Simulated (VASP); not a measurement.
A run of VASP 6.6.1 is set up as follows.

Contents of INCAR:

```
SYSTEM = Pd
ALGO = Normal
EDIFF = 1E-6
ENCUT = 500
GGA = PS
GGA_COMPAT = .FALSE.
ISIF = 2
ISMEAR = -1
LASPH = .TRUE.
LCHARG = .FALSE.
LREAL = .FALSE.
LWAVE = .FALSE.
NBANDS = 11
NELM = 120
PREC = Accurate
SIGMA = 0.05
```

Contents of KPOINTS:

```
k-points
0
G
  19 19 19
  0 0 0
```

File POSCAR:

```
Pd
1.0
    0.0000000000      1.7187366979      1.7187366979
    1.7187366979      0.0000000000      1.7187366979
    1.7187366979      1.7187366979      0.0000000000
Pd
1
Direct
    0.0000000000      0.0000000000      0.0000000000
```

Potentials or basis: VASP PAW PBE potentials, release 64 (Pd).

Command:

```sh
$ cat potpaw_PBE.64/Pd/POTCAR > POTCAR
$ mpirun -np 1 vasp_std > vasp.out
```

Question: Estimate the pressure.

Answer: 190.2 GPa.

Question: What does it give for the band gap on the k mesh?

Answer: Zero (bands 5 and 6 overlap by 2.98 eV).

Caveat: the cell stands under pressure; the PAW data sets were made with another functional, which shifts forces and pressure a little.

The PBEsol single point behind this took 21 s (wall time) on one MPI rank of Intel Xeon 8259CL. The host was shared, so the time is rough.
